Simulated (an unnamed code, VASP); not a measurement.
# Two plane-wave programs on Sc

```
Sc
1.0
    -1.83966    1.83966    1.83624
     1.83966   -1.83966    1.83624
     1.83966    1.83966   -1.83624
Sc
1
Direct
  0.00000 0.00000 0.00000
```

Alike in both runs: functional PBE; k mesh 22 × 22 × 22; occupations gaussian, width 0.1 eV; no spin polarisation.

The unnamed code relaxed the structure, and its values are those at the end. VASP's run is a single point on that final structure, the one shown.

|  | VASP | unnamed code |
| --- | --- | --- |
| version | VASP 6.6.1 | unnamed code |
| potentials or method | VASP PAW PBE potentials, release 64 (Sc_sv) | scalar-relativistic, plane waves, PAW |
| plane-wave cutoff (eV) | 520 | 420 |
| valence electrons in the cell | 11 | 11 |

```csv
,VASP,unnamed code,unnamed code less VASP
gap on the k mesh at the Fermi level (eV),none,none,-
pressure (GPa),0.0,0.0,-0.03
```

A gap of «none» marks a metal or a gap that the smearing closes. With one functional, cell and mesh, what is left measures potentials, basis and numerics.
